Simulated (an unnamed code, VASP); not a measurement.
# Two plane-wave programs on GaN

Contents of INCAR:

```
  ALGO = Normal
  EDIFF = 1E-6
  EDIFFG = -0.04
  ENCUT = 600
  GGA = PE
  IBRION = 2
  ISIF = 3
  ISMEAR = 0
  LASPH = T
  LCHARG = F
  LREAL = F
  LWAVE = F
  NELM = 80
  NSW = 90
  PREC = Accurate
  SIGMA = 0.1
```

The input KPOINTS:

```
k-points
0
Gamma
  4 4 4
```

The input POSCAR:

```
GaN
1.0
    5.2153367800      0.0000000000      0.0000000000
    0.0000000000      5.2153367800      0.0000000000
    0.0000000000      0.0000000000      5.2153367800
Ga N
6 6
Direct
    0.5000000000      0.0000000000      0.7500000000
    0.7500000000      0.5000000000      0.0000000000
    0.0000000000      0.7500000000      0.5000000000
    0.5000000000      0.0000000000      0.2500000000
    0.2500000000      0.5000000000      0.0000000000
    0.0000000000      0.2500000000      0.5000000000
    0.0000000000      0.5000000000      0.7500000000
    0.7500000000      0.0000000000      0.5000000000
    0.5000000000      0.7500000000      0.0000000000
    0.0000000000      0.5000000000      0.2500000000
    0.2500000000      0.0000000000      0.5000000000
    0.5000000000      0.2500000000      0.0000000000
```

Input for the unnamed code:

```yaml
crystal:
  lattice:
    - [5.21533678, 0.0, 0.0]
    - [0.0, 5.21533678, 0.0]
    - [0.0, 0.0, 5.21533678]
  atoms:
    - { symbol: Ga, position: [0.5, 0.0, 0.75] }
    - { symbol: Ga, position: [0.75, 0.5, 0.0] }
    - { symbol: Ga, position: [0.0, 0.75, 0.5] }
    - { symbol: Ga, position: [0.5, 0.0, 0.25] }
    - { symbol: Ga, position: [0.25, 0.5, 0.0] }
    - { symbol: Ga, position: [0.0, 0.25, 0.5] }
    - { symbol: "N", position: [0.0, 0.5, 0.75] }
    - { symbol: "N", position: [0.75, 0.0, 0.5] }
    - { symbol: "N", position: [0.5, 0.75, 0.0] }
    - { symbol: "N", position: [0.0, 0.5, 0.25] }
    - { symbol: "N", position: [0.25, 0.0, 0.5] }
    - { symbol: "N", position: [0.5, 0.25, 0.0] }
basis:
  ecutwfc: 420
kpoints:
  mp_grid: { grid: [4, 4, 4] }
hamiltonian:
  xc: pbe
scf:
  occupations: { method: gaussian, width: 0.1 }
  lower_state_search: "off"
output:
  forces: true
  stress: true
  eigenvalues: true
relax:
  adjacent_minimum: "off"
  f_tol: 0.04
  max_steps: 70
  cell: { stress_tol: 0.4 }
```

Alike in both runs: task relaxation of cell and atoms; functional PBE; k mesh 4 × 4 × 4; occupations gaussian, width 0.1 eV; no spin polarisation.

|  | VASP | unnamed code |
| --- | --- | --- |
| version | VASP 6.6.1 | unnamed code |
| potentials or method | VASP PAW PBE potentials, release 64 (Ga_d, N), cutoff 600 eV | scalar-relativistic, plane waves, PAW |
| valence electrons in the cell | 108 | 108 |

```csv
,VASP,unnamed code,unnamed code less VASP
"gap on the k mesh at the Fermi level, each at its own relaxed structure (eV)",1.49,1.50,+0.012
relaxed volume (Å³/atom),14.45,14.40,-0.055
relaxed length of the cell vector where the two differ most in proportion (Å),5.577,5.569,-0.0071
```

Noted on VASP's run: the volume moved by over 15 %.

How long it took:

- unnamed code: 54 s of wall time on 1 thread of an Arm Neoverse V2, started by `dft run input.yaml --threads 1 --pin off --max-ram 2560MiB --backend cpu --events-out ev --progress --plain --runs-dir out`.

Each time is that of a single run on a host shared with other jobs, which can slow it. The unnamed code's time covers its whole relaxation, of 7 steps. The unnamed code was a development build. These times show the scale of the cost.
